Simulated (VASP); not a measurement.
Write the native input for VASP 6.6.1 that does the following.

- Task: relaxation of cell and atoms
- Functional: PBE
- Potentials or basis: VASP PAW PBE potentials, release 64 (Zn, Ge_d, P)
- Cutoff: 500 eV
- k mesh: 6 × 6 × 6
- Occupations: fermi-dirac, width 0.02 eV
- Spin: no spin polarisation
- Dipole correction: no
- Further INCAR settings: ALGO = Normal; EDIFF = 1e-07; IBRION = 2; EDIFFG = -0.005; NSW = 80; ISIF = 3

The structure of ZnGeP2 lies in POSCAR:

```
ZnGeP2
1.0
   -2.7212385976      2.7212385976      5.3647668951
    2.7212385976     -2.7212385976      5.3647668951
    2.7212385976      2.7212385976     -5.3647668951
Zn Ge P
2 2 4
Direct
    0.7500000000      0.2500000000      0.5000000000
    0.0000000000      0.0000000000      0.0000000000
    0.2500000000      0.7500000000      0.5000000000
    0.5000000000      0.5000000000      0.0000000000
    0.1295625000      0.6250000000      0.0045625000
    0.8750000000      0.8704375000      0.4954375000
    0.3750000000      0.3795625000      0.5045625000
    0.6204375000      0.1250000000      0.9954375000
```

These files were run (other wordings do the same):

INCAR

```
ALGO = Normal ; EDIFF = 1E-7
EDIFFG = -0.005 ; ENCUT = 500
GGA = PE ; GGA_COMPAT = F
IBRION = 2 ; ISIF = 3
ISMEAR = -1 ; LASPH = T
LCHARG = F ; LREAL = F
LWAVE = F ; NELM = 120
NELMIN = 4 ; NSW = 80
PREC = Accurate ; SIGMA = 0.02
```

KPOINTS

```
k-points
0
Gamma
  6 6 6
```

Potentials or basis: VASP PAW PBE potentials, release 64 (Zn, Ge_d, P).

Launch:

```bash
$ cat potpaw_PBE.64/Zn/POTCAR potpaw_PBE.64/Ge_d/POTCAR potpaw_PBE.64/P/POTCAR > POTCAR
$ mpirun -np 1 vasp_std > vasp.out
```

It gave:

```json
{
  "Relaxed volume": "20.50 Å³/atom",
  "Relaxed cell": "a = 6.671 Å, b = 6.671 Å, c = 6.671 Å, α = 131.31°, β = 131.31°, γ = 71.33°",
  "Space group after relaxing (to 0.1 Å)": "I-42d (No. 122)",
  "Energy gained by relaxing": "5.0 meV/atom",
  "Ionic steps": "5",
  "Pressure after relaxing": "0.0 GPa",
  "Largest force after relaxing": "0.004 eV/Å",
  "Band gap on the k mesh": "1.16 eV (least direct gap 1.19 eV)"
}
```

Wall time 7.1 min on 1 thread of Intel(R) Xeon(R) 6975P-C (Granite Rapids), on a shared host, peak memory 0.44 GiB.
